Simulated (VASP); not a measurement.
# Na3GeSe4 (I-43m) in VASP: single point with PBE

Aim: the single point of Na3GeSe4 with PBE.

All numbers are computed with VASP 6.6.1; they aren't measurements. Logs are shortened: lines on timing, memory, paths and dates and some standing lists are left out, and cuts for length are marked.

## 1. The cell of the first run

It takes space group I-43m (No. 217, cubic). Conventional cell: a = 7.269 Å, b = 7.269 Å, c = 7.269 Å, α = 90.00°, β = 90.00°, γ = 90.00°. Ge (site symmetry -43m) has 4 Se at 2.39 Å within 3.2 Å. Se (site symmetry 3m) has 1 Ge at 2.39 Å and 3 Na at 2.98 Å within 3.2 Å. Within 3.9 Å of Na (site symmetry -42m) lie 8 Se at 2.98 to 3.47 Å and 2 Ge at 3.63 Å and 4 Na at 3.63 Å.

## 2. Single point, PBE

Contents of INCAR:

```
SYSTEM = Na3GeSe4
ALGO = Normal ; EDIFF = 1E-6
ENCUT = 500 ; GGA = PE
GGA_COMPAT = .FALSE. ; ISIF = 2
ISMEAR = -1 ; LASPH = .TRUE.
LCHARG = .FALSE. ; LREAL = .FALSE.
LWAVE = .FALSE. ; NBANDS = 40
NELM = 120 ; PREC = Accurate
SIGMA = 0.1
```

Contents of KPOINTS:

```
k-points
0
G
  7 7 7
  0 0 0
```

Contents of POSCAR:

```
Na3GeSe4
1.0
   -3.6343580000      3.6343580000      3.6343580000
    3.6343580000     -3.6343580000      3.6343580000
    3.6343580000      3.6343580000     -3.6343580000
Ge Se Na
1 4 3
Direct
    0.0000000000      0.0000000000      0.0000000000
    0.3804000000      0.3804000000      0.3804000000
    0.6196000000      0.0000000000      0.0000000000
    0.0000000000      0.0000000000      0.6196000000
    0.0000000000      0.6196000000      0.0000000000
    0.0000000000      0.5000000000      0.5000000000
    0.5000000000      0.0000000000      0.5000000000
    0.5000000000      0.5000000000      0.0000000000
```

Potentials or basis: VASP PAW PBE potentials, release 64 (Ge_d, Se, Na_pv).

Run with:

```sh
$ cat potpaw_PBE.64/Ge_d/POTCAR potpaw_PBE.64/Se/POTCAR potpaw_PBE.64/Na_pv/POTCAR > POTCAR
$ mpirun -np 1 vasp_std > vasp.out
```

OUTCAR:

```text
SYSTEM = Na3GeSe4
   EDIFF = 1E-6
   ENCUT = 500
   GGA = PE
   ISIF = 2
   ISMEAR = -1
   LASPH = .TRUE.
   LREAL = .FALSE.
   NELM = 120
   PREC = Accurate

 ion  position               nearest neighbor table
   1  0.000  0.000  0.000-   2 2.39   3 2.39   4 2.39   5 2.39
   2  0.380  0.380  0.380-   1 2.39
   3  0.620  0.000  0.000-   1 2.39
   4  0.000  0.000  0.620-   1 2.39
   5  0.000  0.620  0.000-   1 2.39
   6  0.000  0.500  0.500-
   7  0.500  0.000  0.500-
   8  0.500  0.500  0.000-

  LATTYP: Found a body centered cubic cell.
 ALAT       =     7.2687160000

  Lattice vectors:

 A1 = (  -3.6343580000,   3.6343580000,   3.6343580000)
 A2 = (   3.6343580000,  -3.6343580000,   3.6343580000)
 A3 = (   3.6343580000,   3.6343580000,  -3.6343580000)

Analysis of symmetry for initial positions (statically):
=====================================================================
 Subroutine PRICEL returns:
 Original cell was already a primitive cell.

 Routine SETGRP: Setting up the symmetry group for a
 body centered cubic supercell.

 Subroutine GETGRP returns: Found 24 space group operations
 (whereof 24 operations were pure point group operations)
 out of a pool of 48 trial point group operations.

The static configuration has the point symmetry T_d .

Analysis of symmetry for dynamics (positions and initial velocities):
=====================================================================
 Subroutine PRICEL returns:
 Original cell was already a primitive cell.

 Routine SETGRP: Setting up the symmetry group for a
 body centered cubic supercell.

 Subroutine GETGRP returns: Found 24 space group operations
 (whereof 24 operations were pure point group operations)
 out of a pool of 48 trial point group operations.

The dynamic configuration has the point symmetry T_d .

 Subroutine INISYM returns: Found 24 space group operations
 (whereof 24 operations are pure point group operations),
 and found     1 'primitive' translations

----------------------------------------------------------------------------------------

                                     Primitive cell

  volume of cell :     192.0185

  direct lattice vectors                    reciprocal lattice vectors
    -3.634358000  3.634358000  3.634358000     0.000000000  0.137575880  0.137575880
     3.634358000 -3.634358000  3.634358000     0.137575880  0.000000000  0.137575880
     3.634358000  3.634358000 -3.634358000     0.137575880  0.137575880  0.000000000

  length of vectors
     6.294892709  6.294892709  6.294892709     0.194561675  0.194561675  0.194561675

  position of ions in fractional coordinates (direct lattice)
     0.000000000  0.000000000  0.000000000
     0.380400000  0.380400000  0.380400000
     0.619600000  0.000000000  0.000000000
     0.000000000  0.000000000  0.619600000
     0.000000000  0.619600000  0.000000000
     0.000000000  0.500000000  0.500000000
     0.500000000  0.000000000  0.500000000
     0.500000000  0.500000000  0.000000000

  ion indices of the primitive-cell ions
   primitive index   ion index
                 1           1
                 2           2
                 3           3
                 4           4
                 5           5
                 6           6
                 7           7
                 8           8

----------------------------------------------------------------------------------------

 KPOINTS: k-points

Automatic generation of k-mesh.
 Grid dimensions read from file:
 generate k-points for:    7    7    7

 Generating k-lattice:

  Cartesian coordinates                     Fractional coordinates (reciprocal lattice)
     0.000000000  0.019653697  0.019653697     0.142857143  0.000000000  0.000000000
     0.019653697  0.000000000  0.019653697     0.000000000  0.142857143  0.000000000
     0.019653697  0.019653697  0.000000000     0.000000000  0.000000000  0.142857143

  Length of vectors
     0.027794525  0.027794525  0.027794525

  Shift w.r.t. Gamma in fractional coordinates (k-lattice)
     0.000000000  0.000000000  0.000000000

 Subroutine IBZKPT returns following result:
 ===========================================

 Found     20 irreducible k-points:

 Following reciprocal coordinates:
            Coordinates               Weight
  0.000000  0.000000  0.000000      1.000000
  0.142857  0.000000  0.000000     12.000000
  0.285714  0.000000  0.000000     12.000000
  0.428571  0.000000  0.000000     12.000000
  0.142857  0.142857  0.000000     24.000000
  0.285714  0.142857  0.000000     48.000000
[... 12 lines left out ...]
 -0.428571 -0.428571  0.285714      8.000000
 -0.428571  0.428571  0.428571      6.000000
   k-points           NKPTS =     20   k-points in BZ     NKDIM =     20   number of bands    NBANDS=     40
   number of dos      NEDOS =    301   number of ions     NIONS =      8
   total plane-waves  NPLWV = 110592
   dimension x,y,z NGX =    48 NGY =   48 NGZ =   48
   dimension x,y,z NGXF=    96 NGYF=   96 NGZF=   96
   ions per type =               1   4   3
   NGX,Y,Z   is equivalent  to a cutoff of  12.68, 12.68, 12.68 a.u.
   NGXF,Y,Z  is equivalent  to a cutoff of  25.35, 25.35, 25.35 a.u.
 SYSTEM =  Na3GeSe4
   PREC   = accura    normal or accurate (medium, high low for compatibility)
   ISTART =      0    job   : 0-new  1-cont  2-samecut
   ICHARG =      2    charge: 1-file 2-atom 10-const
   ISPIN  =      1    spin polarized calculation?
   LNONCOLLINEAR =      F non collinear calculations
   LSORBIT =      F    spin-orbit coupling
   LASPH  =      T    aspherical Exc in radial PAW
   ENCUT  =  500.0 eV  36.75 Ry    6.06 a.u.  11.48 11.48 11.48*2*pi/ulx,y,z
   NELM   =    120;   NELMIN=  2; NELMDL= -5     # of ELM steps
   EDIFF  = 0.1E-05   stopping-criterion for ELM
   LREAL  =      F    real-space projection
   EDIFFG = 0.1E-04   stopping-criterion for IOM
   NSW    =      0    number of steps for IOM
   IBRION =     -1    ionic relax: 0-MD 1-quasi-New 2-CG
   NFREE  =      0    steps in history (QN), initial steepest desc. (CG)
   ISIF   =      2    stress and relaxation
   ISYM   =      2    0-nonsym 1-usesym 2-fastsym
   POTIM  = 0.5000    time-step for ionic-motion
   TEBEG  =    0.0;   TEEND  =   0.0 temperature during run
   PSTRESS=    0.0 pullay stress
   NELECT =      59.0000    total number of electrons
   NUPDOWN=      -1.0000    fix difference up-down
   EMIN   =  10.00;   EMAX   =-10.00  energy-range for DOS
   EFERMI =   0.00;   METHOD = LEGACY
   ISMEAR =    -1;   SIGMA  =   0.10  broadening in eV -4-tet -1-fermi 0-gaus
   EFERMI_NEDOS =   21; number of points for ismear=-14 and -15
   IALGO  =     38    algorithm
   IMIX   =      4    mixing-type and parameters
     AMIX     =   0.40;   BMIX     =  1.00
     AMIX_MAG =   1.60;   BMIX_MAG =  1.00
  volume/ion in A,a.u.               =      24.00       161.98
  Fermi-wavevector in a.u.,A,eV,Ry     =   1.104700  2.087581 16.604043  1.220363
  Thomas-Fermi vector in A             =   2.241177
   LORBIT       =      0    0 simple, 1 ext, 2 COOP (PROOUT), +10 PAW based schemes
   GGA     = PE    functional components
   LHFCALC =     F    Hartree Fock is set to
   AEXX    =    0.0000 exact exchange contribution
   IVDW    =     0    specifies the selected vdW correction
   LEPSILON=     F    determine dielectric tensor
   LRPA    =     F    only Hartree local field effects (RPA)
 non-spin polarized calculation
  energy-cutoff  :      500.00
  volume of cell :      192.02
 maximum number of plane-waves:      4897
 NGX is ok and might be reduce to    48

 number of electron      59.0000039 magnetization

 Free energy of the ion-electron system (eV)
  ---------------------------------------------------
  ext. energy  EPLUGINS =         0.00000000
  ---------------------------------------------------
  free energy    TOTEN  =       -28.26240920 eV

  energy without entropy =      -28.09310018  energy(sigma->0) =      -28.17775469

 E-fermi :   1.7498     XC(G=0):  -8.7691

 val. band max:        1.7082037887   @ k =  -0.2857   0.2857   0.1429
 cond. band min:       1.7586487885   @ k =  -0.4286  -0.4286   0.1429
 fundamental gap:      0.0504449998
 Fermi energy:         1.7497978994

 k-point     1 :       0.0000    0.0000    0.0000
  band No.  band energies     occupation
      1     -22.6100      2.00000
      2     -22.6100      2.00000
      3     -22.6100      2.00000
      4     -22.5787      2.00000
      5     -22.5787      2.00000
      6     -21.2244      2.00000
[... 32 lines left out ...]
     39       9.5796      0.00000
     40       9.5904      0.00000

 k-point     2 :       0.1429    0.0000    0.0000
  band No.  band energies     occupation
      1     -22.6100      2.00000
      2     -22.6100      2.00000
      3     -22.6100      2.00000
      4     -22.5787      2.00000
      5     -22.5787      2.00000
      6     -21.2244      2.00000
[... 32 lines left out ...]
     39       9.3966      0.00000
     40       9.6927      0.00000

 k-point     3 :       0.2857    0.0000    0.0000
  band No.  band energies     occupation
      1     -22.6100      2.00000
      2     -22.6100      2.00000
      3     -22.6100      2.00000
      4     -22.5787      2.00000
      5     -22.5787      2.00000
      6     -21.2246      2.00000
[... 32 lines left out ...]
     39       9.0612      0.00000
     40       9.1269      0.00000

 k-point     4 :       0.4286    0.0000    0.0000
  band No.  band energies     occupation
      1     -22.6100      2.00000
      2     -22.6100      2.00000
      3     -22.6099      2.00000
      4     -22.5788      2.00000
      5     -22.5787      2.00000
      6     -21.2247      2.00000
[... 32 lines left out ...]
     39       8.5184      0.00000
     40       9.0445      0.00000
[... 600 lines left out ...]
     39       8.5905      0.00000
     40       9.4013      0.00000

 k-point    19 :      -0.4286   -0.4286    0.2857
  band No.  band energies     occupation
      1     -22.6100      2.00000
      2     -22.6099      2.00000
      3     -22.6099      2.00000
      4     -22.5787      2.00000
      5     -22.5787      2.00000
      6     -21.2241      2.00000
[... 32 lines left out ...]
     39       8.1579      0.00000
     40       9.4705      0.00000

 k-point    20 :      -0.4286    0.4286    0.4286
  band No.  band energies     occupation
      1     -22.6099      2.00000
      2     -22.6099      2.00000
      3     -22.6099      2.00000
      4     -22.5787      2.00000
      5     -22.5787      2.00000
      6     -21.2253      2.00000
[... 32 lines left out ...]
     39       8.7450      0.00000
     40       9.5773      0.00000

------------------------ aborting loop because EDIFF is reached ----------------------------------------

  FORCE on cell =-STRESS in cart. coord.  units (eV):
  Direction    XX          YY          ZZ          XY          YZ          ZX
  --------------------------------------------------------------------------------------
  -------------------------------------------------------------------------------------
  Total        1.2188499      1.2188499      1.2188499      0.0000000      0.0000000     -0.0000000
  in kB       10.1699236     10.1699236     10.1699236      0.0000000      0.0000000     -0.0000000
  external PRESSURE =      10.1699236 kB  Pullay stress =       0.0000000 kB

 VOLUME and BASIS-vectors are now :
 -----------------------------------------------------------------------------
  energy-cutoff  :      500.00
  volume of cell :      192.02
      direct lattice vectors                 reciprocal lattice vectors
    -3.634358000  3.634358000  3.634358000     0.000000000  0.137575880  0.137575880
     3.634358000 -3.634358000  3.634358000     0.137575880  0.000000000  0.137575880
     3.634358000  3.634358000 -3.634358000     0.137575880  0.137575880  0.000000000

 POSITION                                       TOTAL-FORCE (eV/Angst)
 -----------------------------------------------------------------------------------
      0.00000      0.00000      0.00000         0.000000      0.000000     -0.000000
      1.38251      1.38251      1.38251        -0.001296     -0.001296     -0.001296
     -2.25185      2.25185      2.25185        -0.001296      0.001296      0.001296
      2.25185      2.25185     -2.25185         0.001296      0.001296     -0.001296
      2.25185     -2.25185      2.25185         0.001296     -0.001296      0.001296
      3.63436      0.00000      0.00000         0.000000      0.000000      0.000000
      0.00000      3.63436      0.00000         0.000000      0.000000      0.000000
      0.00000      0.00000      3.63436         0.000000      0.000000     -0.000000
 -----------------------------------------------------------------------------------
    total drift:                               -0.000016     -0.000016     -0.000025

  FREE ENERGIE OF THE ION-ELECTRON SYSTEM (eV)
  ---------------------------------------------------
  free  energy   TOTEN  =       -28.2624092012 eV

  energy  without entropy=      -28.0931001848  energy(sigma->0) =      -28.17775469
```

It took 3.1 min on 1 thread of Intel Xeon (Emerald Rapids), shared host; peak memory 0.4 GiB.

What came out:

```yaml
Free_energy: -28.2624 eV
Pressure: 1.0 GPa
Band_gap_on_the_k_mesh: zero (an odd number of electrons rules out a gap without spin polarisation)
```

Forces in eV/Å, atoms in the order of the input:
```
Ge   0.000  0.000  0.000
Se  -0.001 -0.001 -0.001
Se  -0.001  0.001  0.001
Se   0.001  0.001 -0.001
Se   0.001 -0.001  0.001
Na   0.000  0.000  0.000
Na   0.000  0.000  0.000
Na   0.000  0.000  0.000
```

Caveat: an odd number of electrons without spin polarisation forces a metal; a magnetic or distorted state may lie lower.

The gap in the log of VASP goes by the Fermi energy; the results here count the filled bands.